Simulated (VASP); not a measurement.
# AlAs in VASP: notebook, part 2 of 2

VASP 6.6.1.

**3. Single point, PBE+D3(BJ) (layers slid over each other)**

Contents of INCAR:

```
SYSTEM = AlAs
ALGO = Normal
DIPOL = 0.5 0.5 0.366
EDIFF = 1E-6
ENCUT = 400
GGA = PE
GGA_COMPAT = .False.
IDIPOL = 3
ISIF = 2
ISMEAR = 0
IVDW = 12
LASPH = .True.
LCHARG = .False.
LDIPOL = .True.
LREAL = .False.
LWAVE = .False.
NBANDS = 16
NELM = 120
NELMDL = -8
PREC = Accurate
SIGMA = 0.05
```

Contents of KPOINTS:

```
k-points
0
Gamma
  9 9 1
  0 0 0
```

Contents of POSCAR:

```
AlAs
1.0
    4.0381638309      0.0000000000      0.0000000000
   -2.0190819154      3.4971524622      0.0000000000
    0.0000000000      0.0000000000     18.4172773539
Al As
2 2
Direct
    0.3333333333      0.6666666667      0.2692384212
    0.4444444444      1.2222222222      0.4879807792
    0.6666666667      0.3333333333      0.2443357894
    0.7777777778      0.8888888889      0.4630781474
```

Potentials or basis: VASP PAW PBE potentials, release 64 (Al, As).

Started as:

```console
$ cat potpaw_PBE.64/Al/POTCAR potpaw_PBE.64/As/POTCAR > POTCAR
$ mpirun -np 1 vasp_std > vasp.out
```

OUTCAR:

```text
SYSTEM = AlAs
   EDIFF = 1E-6
   ENCUT = 400
   GGA = PE
   ISIF = 2
   ISMEAR = 0
   IVDW = 12
   LASPH = .True.
   LREAL = .False.
   NELM = 120
   NELMDL = -8
   PREC = Accurate
 IVDW          = 12

 ion  position               nearest neighbor table
   1  0.333  0.667  0.269-   3 2.38   3 2.38   3 2.38
   2  0.444  0.222  0.488-   4 2.38   4 2.38   4 2.38
   3  0.667  0.333  0.244-   1 2.38   1 2.38   1 2.38
   4  0.778  0.889  0.463-   2 2.38   2 2.38   2 2.38

  LATTYP: Found a hexagonal cell.
 ALAT       =     4.0381638309
 C/A-ratio  =     4.5608048918

  Lattice vectors:

 A1 = (   4.0381638309,   0.0000000000,   0.0000000000)
 A2 = (  -2.0190819154,   3.4971524622,   0.0000000000)
 A3 = (   0.0000000000,   0.0000000000,  18.4172773539)

Analysis of symmetry for initial positions (statically):
=====================================================================
 Subroutine PRICEL returns:
 Original cell was already a primitive cell.

 Routine SETGRP: Setting up the symmetry group for a
 hexagonal supercell.

 Subroutine GETGRP returns: Found  2 space group operations
 (whereof  2 operations were pure point group operations)
 out of a pool of 24 trial point group operations.

The static configuration has the point symmetry C_1h.

Analysis of symmetry for dynamics (positions and initial velocities):
=====================================================================
 Subroutine PRICEL returns:
 Original cell was already a primitive cell.

 Routine SETGRP: Setting up the symmetry group for a
 hexagonal supercell.

 Subroutine GETGRP returns: Found  2 space group operations
 (whereof  2 operations were pure point group operations)
 out of a pool of 24 trial point group operations.

The dynamic configuration has the point symmetry C_1h.

 Subroutine INISYM returns: Found  2 space group operations
 (whereof  2 operations are pure point group operations),
 and found     1 'primitive' translations
[... 123 lines left out ...]
   GGA     = PE    functional components
   LHFCALC =     F    Hartree Fock is set to
   AEXX    =    0.0000 exact exchange contribution
   IVDW    =    12    specifies the selected vdW correction
   LEPSILON=     F    determine dielectric tensor
   LRPA    =     F    only Hartree local field effects (RPA)
 non-spin polarized calculation
 Gauss-broadening in eV      SIGMA  =   0.05
  energy-cutoff  :      400.00
  volume of cell :      260.09
 maximum number of plane-waves:      4789
   NGX = 13   NGY = 13   NGZ = 61

 number of electron      16.0000000 magnetization

 dipolmoment           0.000000      0.000000     -0.121254 electrons x Angstroem

 Free energy of the ion-electron system (eV)
  ---------------------------------------------------
  ext. energy  EPLUGINS =         0.00000000
  ---------------------------------------------------
  free energy    TOTEN  =       -16.80387407 eV

  energy without entropy =      -16.80387407  energy(sigma->0) =      -16.80387407

 E-fermi :  -1.5376     XC(G=0):  -4.0595

 val. band max:       -1.7673604461   @ k =   0.3333   0.3333   0.0000
 cond. band min:      -0.6283519114   @ k =   0.0000   0.0000   0.0000
 fundamental gap:      1.1390085346
 Fermi energy:        -1.5375749620

 k-point     1 :       0.0000    0.0000    0.0000
  band No.  band energies     occupation
      1     -13.3714      2.00000
      2     -12.5819      2.00000
      3      -4.8978      2.00000
      4      -3.4460      2.00000
      5      -3.0171      2.00000
      6      -3.0076      2.00000
[... 433 lines left out ...]
      3      -7.3790      2.00000
      4      -6.6222      2.00000
      5      -5.3209      2.00000
      6      -4.5539      2.00000
[... 8 lines left out ...]
     15       4.2712      0.00000
     16       4.8152      0.00000

 [... further k-points ...]

------------------------ aborting loop because EDIFF is reached ----------------------------------------

 vacuum level on the upper side and lower side of the slab       (xc-potential included)        -0.770         0.731

 Edisp (eV)   -0.73756

 E8    (eV) :    -0.3326

  FORCE on cell =-STRESS in cart. coord.  units (eV):
  Direction    XX          YY          ZZ          XY          YZ          ZX
  --------------------------------------------------------------------------------------
  -------------------------------------------------------------------------------------
  Total      -0.03037     0.14926    -0.61979    -0.15556    -0.03114    -0.05393
  in kB      -0.18706     0.91946    -3.81798    -0.95827    -0.19182    -0.33224
  external pressure =       -1.03 kB  Pullay stress =        0.00 kB

 VOLUME and BASIS-vectors are now :
 -----------------------------------------------------------------------------
  energy-cutoff  :      400.00
  volume of cell :      260.09
      direct lattice vectors                 reciprocal lattice vectors
     4.038163831  0.000000000  0.000000000     0.247637303  0.142973464  0.000000000
    -2.019081915  3.497152462  0.000000000     0.000000000  0.285946927  0.000000000
     0.000000000  0.000000000 18.417277354     0.000000000  0.000000000  0.054296842

 POSITION                                       TOTAL-FORCE (eV/Angst)
 -----------------------------------------------------------------------------------
     -0.00000      2.33143      4.95864         0.046850      0.027049      0.162281
      1.34605      0.77714      8.98728         0.024495      0.014142     -0.064798
      2.01908      1.16572      4.50000        -0.025284     -0.014598     -0.001712
      1.34605      3.10858      8.52864        -0.046061     -0.026593     -0.095771
 -----------------------------------------------------------------------------------
    total drift:                                0.000130      0.000075     -0.000061

  FREE ENERGIE OF THE ION-ELECTRON SYSTEM (eV)
  ---------------------------------------------------
  free  energy   TOTEN  =       -17.5414306096 eV

  energy  without entropy=      -17.5414306096  energy(sigma->0) =      -17.54143061

 vacuum level on the upper side and lower side of the slab         2.326         3.886
```

OSZICAR:

```text
N       E                     dE             d eps       ncg     rms          rms(c)
DAV:   1     0.622791247803E+02    0.62279E+02   -0.41128E+03   800   0.565E+02
DAV:   2    -0.101817961260E+02   -0.72461E+02   -0.65629E+02  1128   0.111E+02
DAV:   3    -0.174636129100E+02   -0.72818E+01   -0.71951E+01  1128   0.376E+01
[... 17 lines left out ...]
DAV:  21    -0.168038536004E+02   -0.21867E-04   -0.12673E-06   920   0.352E-03    0.116E-03
DAV:  22    -0.168038700257E+02   -0.16425E-04   -0.69980E-07   920   0.258E-03    0.503E-04
DAV:  23    -0.168038723268E+02   -0.23011E-05   -0.99536E-08   760   0.967E-04    0.260E-04
DAV:  24    -0.168038739120E+02   -0.15852E-05   -0.11979E-07   752   0.887E-04    0.148E-04
DAV:  25    -0.168038740714E+02   -0.15940E-06   -0.23107E-08   928   0.407E-04
   1 F= -.17541431E+02 E0= -.17541431E+02  d E =-.112638E-11
```

stdout:

```text
POSCAR found type information on POSCAR AlAs
 POSCAR found :  2 types and       4 ions
 scaLAPACK will be used
 LDA part: xc-table for (Slater+PW92), standard interpolation
 POSCAR, INCAR and KPOINTS ok, starting setup
 FFT: planning ... GRIDC
 FFT: planning ... GRID_SOFT
 FFT: planning ... GRID
 WAVECAR not read
 entering main loop
```

Wall time 56 s (1 thread of Intel Xeon 6975P-C (Granite Rapids), shared host); peak memory 0.31 GiB.

Results:

```yaml
Free_energy: -17.5414 eV
Largest_force: 0.171 eV/Å
Band_gap_on_the_k_mesh: 1.14 eV (least direct gap 1.22 eV)
Dispersion_energy_per_atom: -0.184 eV
```

Forces on the atoms (eV/Å):
```
Al   0.047  0.027  0.162
Al   0.024  0.014 -0.065
As  -0.025 -0.015 -0.002
As  -0.046 -0.027 -0.096
```

Caveat: the cell differs from its parent crystal (layers slid over each other).

**4. Single point, PBE+D3(BJ) (layers slid over each other)**

Contents of INCAR:

```
PREC     = Accurate       # precision mode
ENCUT    = 400            # plane-wave cutoff, eV
EDIFF    = 1E-6           # SCF threshold, eV
ISMEAR   = 0              # smearing method
SIGMA    = 0.05           # smearing width, eV
LREAL    = F              # projectors in reciprocal space
LASPH    = T              # aspherical terms in the spheres
NELM     = 120            # most SCF steps
ALGO     = Normal         # electronic algorithm
ISIF     = 2              # what is computed and relaxed
LWAVE    = F              # write WAVECAR
LCHARG   = T              # write CHGCAR
LDIPOL   = T            
IDIPOL   = 3            
DIPOL    = 0.5 0.5 0.366
GGA      = PE             # functional
IVDW     = 12             # dispersion correction
LELF     = T              # ELF
LVHAR    = T            
LVACPOTAV= T            
NBANDS   = 16             # bands
GGA_COMPAT= F            
NELMDL   = -8
```

Contents of KPOINTS:

```
regular mesh
0
Gamma
  9 9 1
```

Contents of POSCAR:

```
AlAs
1.0
    4.0381638309      0.0000000000      0.0000000000
   -2.0190819154      3.4971524622      0.0000000000
    0.0000000000      0.0000000000     18.4172773539
Al As
2 2
Direct
    0.3333333333      0.6666666667      0.2692384212
    0.4444444444      1.8888888889      0.4879807792
    0.6666666667      0.3333333333      0.2443357894
    0.7777777778      1.5555555556      0.4630781474
```

Started as:

```console
$ cat potpaw_PBE.64/Al/POTCAR potpaw_PBE.64/As/POTCAR > POTCAR
$ mpirun -np 1 vasp_std > vasp.out
```

It took 57 s on 1 thread of Intel Xeon 6975P-C (Granite Rapids), shared host; peak memory 0.31 GiB.

The run converged. Its results:

- Free energy: -17.4415 eV
- Largest force: 0.178 eV/Å
- Band gap on the k mesh: 0.85 eV (least direct gap 0.93 eV)
- Dispersion energy per atom: -0.184 eV

Forces on the atoms (eV/Å):
```
Al   0.000  0.039  0.051
Al   0.000 -0.023  0.064
As   0.000 -0.155 -0.089
As   0.000  0.138 -0.027
```

Levels at points of the mesh, in eV from the valence-band top:
| k point | band 4 | band 5 | band 6 | band 7 | band 8 | band 9 | band 10 | band 11 | band 12 | band 13 |
| --- | --- | --- | --- | --- | --- | --- | --- | --- | --- | --- |
| (0.00, 0.00, 0.00) | -1.88 | -1.46 | -1.45 | -0.70 | -0.70 | 0.85 | 1.82 | 2.90 | 3.83 | 3.86 |

Caveat: the cell differs from its parent crystal (layers slid over each other).

**5. Summary**

| cell | gap on the mesh (eV) | largest force (eV/Å) |
| --- | --- | --- |
| as given, atomic positions A | 0.79 | 0.22 |
| as given, atomic positions B | 1.14 | 0.17 |
| as given, atomic positions C | 0.85 | 0.18 |

Alike in all rows: task single point; level PBE+D3(BJ); potentials or basis VASP PAW PBE potentials, release 64 (Al, As); no spin polarisation; k mesh 9 × 9 × 1; cutoff (eV) 400; smearing gaussian 0.05 eV.

Total energies depend on the potentials used, so only differences within one code and one set of settings carry meaning.
